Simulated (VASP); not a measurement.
Runs of VASP 6.6.1 on Cr. The structure is that of space group Im-3m (No. 229), or close to it. The cells are those of the table. 

| task | cell | cutoff (eV) | gap on the mesh (eV) | pressure (GPa) |
| --- | --- | --- | --- | --- |
| single point | a = 2.834, b = 2.834, c = 2.856 Å, 2 atoms | 520 | none | 1.4 |
| single point | a = 2.834, b = 2.834, c = 2.855 Å, 2 atoms | 520 | none | 1.5 |
| single point | a = 2.848 Å, 2 atoms | 520 | none | (b) |
| relaxation of volume and atoms at fixed shape | relaxed from a = 2.884 Å, 2 atoms | 600 | none | 0.1 |
| single point | a = 2.862, b = 2.862, c = 2.840 Å, 2 atoms | 520 | none | (a) |
| single point | a = 2.862, b = 2.862, c = 2.841 Å, 2 atoms | 520 | none | -2.3 |

Alike in all rows: level PBE; potentials or basis VASP PAW PBE potentials, release 64 (Cr_pv); no spin polarisation; k mesh 18 × 18 × 18; smearing methfessel-paxton 0.1 eV.

Q: Fill in the values left out.

A: (a) -2.2; (b) -0.5.

Caveats: the run has no spin polarisation.

A gap of «none» marks levels without a gap at the run's occupations.

Wall times with 2 atoms in the input: PBE single point (5 runs), 25 to 85 s each; PBE cell relaxation, 80 s. They ran on one MPI rank of Intel Xeon 6975P-C (Granite Rapids). Launch command: `mpirun -np 1 vasp_std > vasp.out`. Each time covers all that its run computed. The hosts were shared, so the times are rough.
